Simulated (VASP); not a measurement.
In12Se11 (a cell with a defect), 23 atoms in the cell. The cell holds a defect, 23 atoms: a = 7.947 Å, b = 11.921 Å, c = 8.447 Å, α = 76.40°, β = 76.40°, γ = 60.00°. 

```yaml
Program: VASP 6.6.1
Task: single point
Functional: PBEsol
Potentials_or_basis: VASP PAW PBE potentials, release 64 (In_d, Se)
Cutoff: 400 eV
k_mesh: 1 × 1 × 1, shifted
Occupations: gaussian, width 0.01 eV
Spin: no spin polarisation
Dipole_correction: no
Charge: 2
Further_INCAR_settings: ALGO = Normal; EDIFF = 1e-06; NBANDS = 128; NELECT = 220.0
```

Potentials or basis: VASP PAW PBE potentials, release 64 (In_d, Se).

Command:

```console
$ cat potpaw_PBE.64/In_d/POTCAR potpaw_PBE.64/Se/POTCAR > POTCAR
$ mpirun -np 1 vasp_std > vasp.out
```

Hardware: 1 thread of Intel(R) Xeon(R) Processor (Emerald Rapids), on a shared host.

**Question.** How long does it take, and how much memory?

**Answer.** Run time: 2.3 min on 1 thread of Intel(R) Xeon(R) Processor (Emerald Rapids), on a shared host, peak memory 0.53 GiB. Counts: scf iterations 18, k points 1.
